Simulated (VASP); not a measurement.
Wanted: the native input for a VASP 6.6.1 run.

```yaml
Task: single point
Functional: LDA
Potentials_or_basis: VASP PAW LDA potentials, release 64 (Li_sv, F)
Cutoff: 650 eV
k_mesh: 10 × 10 × 1
Occupations: gaussian, width 0.05 eV
Spin: no spin polarisation
Dipole_correction: yes
Further_INCAR_settings: ALGO = Normal; EDIFF = 1e-06; NBANDS = 24; NELMDL = -8
```

The structure of LiF lies in POSCAR:

```
LiF
1.0
    2.7640159501      0.0000000000      0.0000000000
    0.0000000000      2.7640159501      0.0000000000
    0.0000000000      0.0000000000     20.9288097712
Li F
3 3
Direct
    0.5000000000      0.5000000000      0.1911241033
    0.0000000000      0.0000000000      0.2846733388
    0.5000000000      0.5000000000      0.3760799820
    0.0000000000      0.0000000000      0.1911241033
    0.5000000000      0.5000000000      0.2841065153
    0.0000000000      0.0000000000      0.3788466644
```

One way to write it, as run:

INCAR

```
SYSTEM = LiF
ALGO     = Normal         ! electronic algorithm
DIPOL    = 0.5 0.5 0.284
EDIFF    = 1E-6           ! SCF threshold, eV
ENCUT    = 650            ! plane-wave cutoff, eV
GGA      = CA             ! functional
GGA_COMPAT= .FALSE.      
IDIPOL   = 3            
ISIF     = 2              ! what is computed and relaxed
ISMEAR   = 0              ! smearing method
LASPH    = .TRUE.         ! aspherical terms in the spheres
LCHARG   = .FALSE.        ! write CHGCAR
LDIPOL   = .TRUE.       
LREAL    = .FALSE.        ! projectors in reciprocal space
LWAVE    = .FALSE.        ! write WAVECAR
NBANDS   = 24             ! bands
NELM     = 120            ! most SCF steps
NELMDL   = -8           
PREC     = Accurate       ! precision mode
SIGMA    = 0.05           ! smearing width, eV
```

KPOINTS

```
k-points
0
G
  10 10 1
  0 0 0
```

Potentials or basis: VASP PAW LDA potentials, release 64 (Li_sv, F).

Launch:

```bash
$ cat potpaw_LDA.64/Li_sv/POTCAR potpaw_LDA.64/F/POTCAR > POTCAR
$ mpirun -np 1 vasp_std > vasp.out
```

It gave:

```
Largest force          : 0.274 eV/Å
Band gap on the k mesh : 6.69 eV (least direct gap 6.81 eV)
```

Run time: 2.2 min on 1 thread of Intel Xeon 8481C (shared host), peak memory 0.29 GiB.
